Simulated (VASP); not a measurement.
Input of a VASP 6.6.1 run:

Contents of INCAR:

```
SYSTEM = ZnS
  PREC = Accurate
  ENCUT = 520
  EDIFF = 1E-6
  ISMEAR = 0
  SIGMA = 0.01
  LREAL = .FALSE.
  LASPH = .TRUE.
  NELM = 60
  ALGO = Normal
  ISIF = 2
  LWAVE = .FALSE.
  LCHARG = .FALSE.
  GGA = PE
  NBANDS = 26
```

File KPOINTS:

```
regular mesh
0
G
  12 12 6
  0 0 0
```

Contents of POSCAR:

```
ZnS
1.0
    3.8440669338      0.0000000000      0.0000000000
   -1.9220334669      3.3290596186      0.0000000000
    0.0000000000      0.0000000000      6.3046430411
Zn S
2 2
Direct
    0.3333333333      0.6666666667      0.0002666736
    0.6666666667      0.3333333333      0.5002666736
    0.3333333333      0.6666666667      0.3747333264
    0.6666666667      0.3333333333      0.8747333264
```

Potentials or basis: VASP PAW PBE potentials, release 64 (Zn, S).

Command:

```sh
$ cat potpaw_PBE.64/Zn/POTCAR potpaw_PBE.64/S/POTCAR > POTCAR
$ mpirun -np 1 vasp_std > vasp.out
```

(1) Predict the band gap on the k mesh.

(2) Predict the pressure.

Answers

(1) 2.08 eV.

(2) 0.2 GPa.

The PBE single point behind this (4 atoms in its input) took 2 min of wall time on one MPI rank of Intel Xeon Platinum 8259CL (Skylake/Cascade Lake). The host was shared with other jobs.
